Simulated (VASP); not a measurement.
# Ag (I4/mmm) in VASP: relaxation of cell and atoms with PBEsol

Aim: the relaxation of cell and atoms of Ag with PBEsol.

Program: VASP 6.6.1. These are calculated values, not measurements. Logs are shortened: lines on timing, memory, paths and dates and some standing lists are left out, and cuts for length are marked.

### 1 The cell of the first run

It takes space group I4/mmm (No. 139, tetragonal). Conventional cell: a = 3.349 Å, b = 3.349 Å, c = 3.000 Å, α = 90.00°, β = 90.00°, γ = 90.00°. Within 3.7 Å of Ag (site symmetry 4/mmm) lie 14 Ag at 2.80 to 3.35 Å.

### 2 Relaxation of cell and atoms, PBEsol

INCAR

```
SYSTEM = Ag
ALGO     = Fast           ! electronic algorithm
EDIFF    = 1E-6           ! SCF threshold, eV
EDIFFG   = -0.01          ! ionic threshold
ENCUT    = 600            ! plane-wave cutoff, eV
GGA      = PS             ! functional
IBRION   = 2              ! ionic algorithm
ISIF     = 3              ! what is computed and relaxed
ISMEAR   = 0              ! smearing method
LASPH    = .TRUE.         ! aspherical terms in the spheres
LCHARG   = .FALSE.        ! write CHGCAR
LREAL    = .FALSE.        ! projectors in reciprocal space
LWAVE    = .FALSE.        ! write WAVECAR
NELM     = 80             ! most SCF steps
NSW      = 80             ! ionic steps
PREC     = Accurate       ! precision mode
SIGMA    = 0.1            ! smearing width, eV
```

KPOINTS

```
k-points
0
G
  18 18 18
  0 0 0
```

POSCAR

```
Ag
1.0
   -1.6747186844      1.6747186844      1.5002383056
    1.6747186844     -1.6747186844      1.5002383056
    1.6747186844      1.6747186844     -1.5002383056
Ag
1
Direct
    0.0000000000      0.0000000000      0.0000000000
```

Potentials or basis: VASP PAW PBE potentials, release 64 (Ag).

On the command line:

```sh
$ cat potpaw_PBE.64/Ag/POTCAR > POTCAR
$ mpirun -np 1 vasp_std > vasp.out
```

OUTCAR:

```text
SYSTEM = Ag
   EDIFF = 1E-6
   EDIFFG = -0.01
   ENCUT = 600
   GGA = PS
   IBRION = 2
   ISIF = 3
   ISMEAR = 0
   LASPH = .TRUE.
   LREAL = .FALSE.
   NELM = 80
   NSW = 80
   PREC = Accurate

 ion  position               nearest neighbor table
   1  0.000  0.000  0.000-

  LATTYP: Found a body centered tetragonal cell.
 ALAT       =     3.3494373688
 C/A-ratio  =     0.8958151119

  Lattice vectors:

 A1 = (  -1.6747186844,   1.6747186844,   1.5002383056)
 A2 = (   1.6747186844,  -1.6747186844,   1.5002383056)
 A3 = (   1.6747186844,   1.6747186844,  -1.5002383056)

Analysis of symmetry for initial positions (statically):
=====================================================================
 Subroutine PRICEL returns:
 Original cell was already a primitive cell.

 Routine SETGRP: Setting up the symmetry group for a
 body centered tetragonal supercell.

 Subroutine GETGRP returns: Found 16 space group operations
 (whereof 16 operations were pure point group operations)
 out of a pool of 16 trial point group operations.

The static configuration has the point symmetry D_4h.

Analysis of symmetry for dynamics (positions and initial velocities):
=====================================================================
 Subroutine PRICEL returns:
 Original cell was already a primitive cell.

 Routine SETGRP: Setting up the symmetry group for a
 body centered tetragonal supercell.

 Subroutine GETGRP returns: Found 16 space group operations
 (whereof 16 operations were pure point group operations)
 out of a pool of 16 trial point group operations.

The dynamic configuration has the point symmetry D_4h.

 Subroutine INISYM returns: Found 16 space group operations
 (whereof 16 operations are pure point group operations),
 and found     1 'primitive' translations

----------------------------------------------------------------------------------------

                                     Primitive cell

  volume of cell :      16.8308

  direct lattice vectors                    reciprocal lattice vectors
    -1.674718684  1.674718684  1.500238306     0.000000000  0.298557605  0.333280385
     1.674718684 -1.674718684  1.500238306     0.298557605  0.000000000  0.333280385
     1.674718684  1.674718684 -1.500238306     0.298557605  0.298557605  0.000000000

  length of vectors
     2.803583478  2.803583478  2.803583478     0.447451068  0.447451068  0.422224215

  position of ions in fractional coordinates (direct lattice)
     0.000000000  0.000000000  0.000000000

  ion indices of the primitive-cell ions
   primitive index   ion index
                 1           1

----------------------------------------------------------------------------------------

 KPOINTS: k-points

Automatic generation of k-mesh.
 Grid dimensions read from file:
 generate k-points for:   18   18   18

 Generating k-lattice:

  Cartesian coordinates                     Fractional coordinates (reciprocal lattice)
     0.000000000  0.016586534  0.018515577     0.055555556 -0.000000000  0.000000000
     0.016586534  0.000000000  0.018515577    -0.000000000  0.055555556  0.000000000
     0.016586534  0.016586534  0.000000000     0.000000000  0.000000000  0.055555556

  Length of vectors
     0.024858393  0.024858393  0.023456901

  Shift w.r.t. Gamma in fractional coordinates (k-lattice)
     0.000000000  0.000000000  0.000000000

 Subroutine IBZKPT returns following result:
 ===========================================

 Found    480 irreducible k-points:

 Following reciprocal coordinates:
[... 47 lines left out ...]
   NSW    =     80    number of steps for IOM
   IBRION =      2    ionic relax: 0-MD 1-quasi-New 2-CG
   NFREE  =      1    steps in history (QN), initial steepest desc. (CG)
   ISIF   =      3    stress and relaxation
   ISYM   =      2    0-nonsym 1-usesym 2-fastsym
   POTIM  = 0.5000    time-step for ionic-motion
   TEBEG  =    0.0;   TEEND  =   0.0 temperature during run
   PSTRESS=    0.0 pullay stress
   NELECT =      11.0000    total number of electrons
   NUPDOWN=      -1.0000    fix difference up-down
   EMIN   =  10.00;   EMAX   =-10.00  energy-range for DOS
   EFERMI =   0.00;   METHOD = LEGACY
   ISMEAR =     0;   SIGMA  =   0.10  broadening in eV -4-tet -1-fermi 0-gaus
   EFERMI_NEDOS =   21; number of points for ismear=-14 and -15
   IALGO  =     68    algorithm
   IMIX   =      4    mixing-type and parameters
     AMIX     =   0.40;   BMIX     =  1.00
     AMIX_MAG =   1.60;   BMIX_MAG =  1.00
  volume/ion in A,a.u.               =      16.83       113.58
  Fermi-wavevector in a.u.,A,eV,Ry     =   1.420707  2.684746 27.462098  2.018407
  Thomas-Fermi vector in A             =   2.541594
   LORBIT       =      0    0 simple, 1 ext, 2 COOP (PROOUT), +10 PAW based schemes
   GGA     = PS    functional components
   LHFCALC =     F    Hartree Fock is set to
   AEXX    =    0.0000 exact exchange contribution
   IVDW    =     0    specifies the selected vdW correction
   LEPSILON=     F    determine dielectric tensor
   LRPA    =     F    only Hartree local field effects (RPA)
 conjugate gradient relaxation of ions
 non-spin polarized calculation
 RMM-DIIS sequential band-by-band and
 Gauss-broadening in eV      SIGMA  =   0.10
  energy-cutoff  :      600.00
  volume of cell :       16.83
 maximum number of plane-waves:       578
   NGX = 11   NGY = 11   NGZ = 11

--------------------------------------- Ionic step        1  -------------------------------------------

 number of electron      11.0000001 magnetization

 Free energy of the ion-electron system (eV)
  ---------------------------------------------------
  ext. energy  EPLUGINS =         0.00000000
  ---------------------------------------------------
  free energy    TOTEN  =        -3.27234506 eV

  energy without entropy =       -3.27073117  energy(sigma->0) =       -3.27153812

------------------------ aborting loop because EDIFF is reached ----------------------------------------

  FORCE on cell =-STRESS in cart. coord.  units (eV):
  Direction    XX          YY          ZZ          XY          YZ          ZX
  --------------------------------------------------------------------------------------
  -------------------------------------------------------------------------------------
  Total       -0.0242049     -0.0242049     -0.0366298      0.0000000      0.0000000      0.0000000
  in kB       -2.3041445     -2.3041445     -3.4869170      0.0000000      0.0000000      0.0000000
  external PRESSURE =      -2.6984020 kB  Pullay stress =       0.0000000 kB

 VOLUME and BASIS-vectors are now :
 -----------------------------------------------------------------------------
  energy-cutoff  :      600.00
  volume of cell :       16.83
      direct lattice vectors                 reciprocal lattice vectors
    -1.674718684  1.674718684  1.500238306     0.000000000  0.298557605  0.333280385
     1.674718684 -1.674718684  1.500238306     0.298557605  0.000000000  0.333280385
     1.674718684  1.674718684 -1.500238306     0.298557605  0.298557605  0.000000000

 POSITION                                       TOTAL-FORCE (eV/Angst)
 -----------------------------------------------------------------------------------
      0.00000      0.00000      0.00000         0.000000      0.000000      0.000000
 -----------------------------------------------------------------------------------
    total drift:                                0.000000      0.000000     -0.000000

  FREE ENERGIE OF THE ION-ELECTRON SYSTEM (eV)
  ---------------------------------------------------
  free  energy   TOTEN  =        -3.2723450630 eV

  energy  without entropy=       -3.2707311706  energy(sigma->0) =       -3.27153812

--------------------------------------- Ionic step        2  -------------------------------------------

 number of electron      11.0000001 magnetization

 Free energy of the ion-electron system (eV)
  ---------------------------------------------------
  ext. energy  EPLUGINS =         0.00000000
  ---------------------------------------------------
  free energy    TOTEN  =        -3.27243233 eV

  energy without entropy =       -3.27080040  energy(sigma->0) =       -3.27161637

 E-fermi :   8.4908     XC(G=0): -12.5119

 val. band max:        8.4785443407   @ k =   0.5000   0.1111   0.0556
 cond. band min:       8.5259133145   @ k =  -0.2222  -0.3333   0.2222
 fundamental gap:      0.0473689738
 Fermi energy:         8.4908232905

 k-point     1 :       0.0000    0.0000    0.0000
  band No.  band energies     occupation
      1       0.5198      2.00000
      2       3.1871      2.00000
      3       3.7597      2.00000
      4       3.7597      2.00000
      5       4.4961      2.00000
      6       5.1570      2.00000
      7      25.7128      0.00000
      8      25.7128      0.00000
      9      28.0169      0.00000
[... 265 lines left out ...]
 k-point    24 :      -0.2222    0.0556    0.0000
  band No.  band energies     occupation
      1       1.7164      2.00000
      2       3.1232      2.00000
      3       3.6940      2.00000
      4       4.3049      2.00000
      5       4.6033      2.00000
      6       4.9998      2.00000
      7      23.6551      0.00000
      8      24.0493      0.00000
      9      26.1870      0.00000

 [... further k-points ...]

------------------------ aborting loop because EDIFF is reached ----------------------------------------

  FORCE on cell =-STRESS in cart. coord.  units (eV):
  Direction    XX          YY          ZZ          XY          YZ          ZX
  --------------------------------------------------------------------------------------
  -------------------------------------------------------------------------------------
  Total        0.0093266      0.0093266      0.0001517      0.0000000      0.0000000      0.0000000
  in kB        0.8914816      0.8914816      0.0145014      0.0000000      0.0000000      0.0000000
  external PRESSURE =       0.5991549 kB  Pullay stress =       0.0000000 kB

 VOLUME and BASIS-vectors are now :
 -----------------------------------------------------------------------------
  energy-cutoff  :      600.00
  volume of cell :       16.76
      direct lattice vectors                 reciprocal lattice vectors
    -1.672763102  1.672763102  1.497587204     0.000000000  0.298906641  0.333870374
     1.672763102 -1.672763102  1.497587204     0.298906641  0.000000000  0.333870374
     1.672763102  1.672763102 -1.497587204     0.298906641  0.298906641  0.000000000

 POSITION                                       TOTAL-FORCE (eV/Angst)
 -----------------------------------------------------------------------------------
      0.00000      0.00000      0.00000        -0.000000     -0.000000      0.000000
 -----------------------------------------------------------------------------------
    total drift:                               -0.000000      0.000000     -0.000000

  FREE ENERGIE OF THE ION-ELECTRON SYSTEM (eV)
  ---------------------------------------------------
  free  energy   TOTEN  =        -3.2724323336 eV

  energy  without entropy=       -3.2708004015  energy(sigma->0) =       -3.27161637

 reached required accuracy - stopping structural energy minimisation
```

Run time: 93 s. Hardware: 1 thread of Intel Xeon Platinum 8375C at 2.90GHz (Ice Lake), shared host; peak memory 0.23 GiB.

What came out:

```yaml
Free_energy: -3.2724 eV
Relaxed_volume: 16.76 Å³/atom
Relaxed_cell: a = 2.800 Å, b = 2.800 Å, c = 2.800 Å, α = 106.62°, β = 106.62°, γ = 115.33°
Space_group_after_relaxing_to_0.1_Å: I4/mmm (No. 139)
Energy_gained_by_relaxing: 0.1 meV/atom
Ionic_steps: 2
Pressure_after_relaxing: 0.1 GPa
Band_gap_on_the_k_mesh: zero (an odd number of electrons rules out a gap without spin polarisation)
```

Final structure:
```yaml
crystal:
  lattice:
    - [-1.67276, 1.67276, 1.49759]
    - [1.67276, -1.67276, 1.49759]
    - [1.67276, 1.67276, -1.49759]
  atoms:
    - { symbol: Ag, position: [0.00000, 0.00000, 0.00000] }
```

Levels at points of the mesh, in eV from the Fermi level:
| k point | band 2 | band 3 | band 4 | band 5 | band 6 | band 7 | band 8 | band 9 |
| --- | --- | --- | --- | --- | --- | --- | --- | --- |
| (0.00, 0.00, 0.00) | -5.30 | -4.73 | -4.73 | -3.99 | -3.33 | 17.22 | 17.22 | 19.53 |
| (0.50, 0.00, 0.00) | -5.96 | -3.68 | -3.11 | -2.55 | 0.08 | 4.68 | 12.84 | 13.79 |
| (0.50, 0.50, 0.00) | -5.33 | -4.10 | -3.62 | -2.61 | -0.61 | 3.51 | 14.62 | 16.48 |
| (0.50, 0.50, 0.50) | -6.49 | -2.84 | -2.84 | -2.68 | 5.83 | 5.83 | 9.22 | 11.96 |

Caveat: the PAW data sets were made with another functional, which shifts forces and pressure a little.
